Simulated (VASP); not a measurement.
Write the native input for VASP 6.6.1 that does the following.

```
Task                   : single point
Functional             : PBE
Potentials or basis    : VASP PAW PBE potentials, release 64 (Sc_sv, B, Sb)
Cutoff                 : 500 eV
k mesh                 : 3 × 3 × 3
Occupations            : gaussian, width 0.2 eV
Spin                   : no spin polarisation
Dipole correction      : no
Further INCAR settings : ALGO = Normal; EDIFF = 1e-06; NBANDS = 40
```

The structure of ScBSb3 lies in POSCAR:

```
ScBSb3
1.0
    4.4161396093      2.5496593922      3.3413107051
   -4.4161396093      2.5496593922      3.3413107051
    0.0000000000     -5.0993187844      3.3413107051
Sc B Sb
2 2 6
Direct
    0.0000000000      0.0000000000      0.0000000000
    0.5000000000      0.5000000000      0.5000000000
    0.2500000000      0.2500000000      0.2500000000
    0.7500000000      0.7500000000      0.7500000000
    0.9971622765      0.5028377235      0.2500000000
    0.2500000000      0.9971622765      0.5028377235
    0.5028377235      0.2500000000      0.9971622765
    0.4971622765      0.7500000000      0.0028377235
    0.7500000000      0.0028377235      0.4971622765
    0.0028377235      0.4971622765      0.7500000000
```

The input as run:

INCAR

```
ALGO = Normal
EDIFF = 1E-6
ENCUT = 500
GGA = PE
GGA_COMPAT = F
ISIF = 2
ISMEAR = 0
LASPH = T
LCHARG = T
LELF = T
LREAL = F
LVHAR = T
LWAVE = F
NBANDS = 40
NELM = 120
PREC = Accurate
SIGMA = 0.2
```

KPOINTS

```
k-points
0
Gamma
  3 3 3
```

Potentials or basis: VASP PAW PBE potentials, release 64 (Sc_sv, B, Sb).

Command:

```console
$ cat potpaw_PBE.64/Sc_sv/POTCAR potpaw_PBE.64/B/POTCAR potpaw_PBE.64/Sb/POTCAR > POTCAR
$ mpirun -np 1 vasp_std > vasp.out
```

Results of the run:

* Pressure: 0.4 GPa
* Largest force: 0.093 eV/Å
* Band gap on the k mesh: zero (bands 29 and 30 overlap by 0.32 eV)

Caveat: spin-orbit coupling is left out, which moves the levels of the heavy elements.

Run time: 77 s on 1 thread of Intel(R) Xeon(R) Processor (Emerald Rapids) (shared host), peak memory 0.34 GiB.
